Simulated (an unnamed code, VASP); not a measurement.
Li2MgGeS4 in VASP and in the unnamed code

```
Li Mg Ge S
1.0
    -2.72353    2.72353    5.55565
     2.72353   -2.72353    5.55565
     2.72353    2.72353   -5.55565
Li Mg Ge S
2 1 1 4
Direct
  0.75000 0.25000 0.50000
  0.25000 0.75000 0.50000
  0.00000 0.00000 0.00000
  0.50000 0.50000 0.00000
  0.85137 0.85137 0.46100
  0.14863 0.60963 0.00000
  0.60963 0.14863 0.00000
  0.39037 0.39037 0.53900
```

Alike in both runs: task single point; functional r2SCAN; k mesh 6 × 6 × 6; no spin polarisation.

|  | VASP | unnamed code |
| --- | --- | --- |
| version | VASP 6.6.1 | unnamed code |
| potentials or method | VASP PAW PBE potentials, release 64 (Li_sv, Mg, Ge_d, S) | plane waves, PAW |
| plane-wave cutoff (eV) | 520 | 500 |
| occupations | gaussian, width 0.01 eV | fixed |
| valence electrons in the cell | 46 | 54 |

```csv
,VASP,unnamed code,unnamed code less VASP
gap on the k mesh at the Fermi level (eV),3.06,3.05,-0.007
rms of the force components (eV/Å),0.008,0.001,-0.0066
```

VASP's potentials were made for PBE, not for r2SCAN. Atom by atom the forces differ by 0.007 eV/Å (rms over components). VASP's potentials hold 46 valence electrons a cell and the unnamed code's 54, so a difference there can come from the potentials and not from the codes.

Noted on VASP's run: the cutoff is under 1.25 times that of the potentials, so the pressure is a little rough.

Time and hardware:

- unnamed code: 19 s of wall time on 2 threads of an Arm Neoverse V1, started by `dft run input.yaml --threads 2 --pin off --max-ram 3686MiB --backend cpu --events-out ev --progress --plain --runs-dir out`.

Each time is that of a single run on a shared host, so it is rough. A time includes anything else that the run computed. The unnamed code was a development build. These times show the scale of the cost.
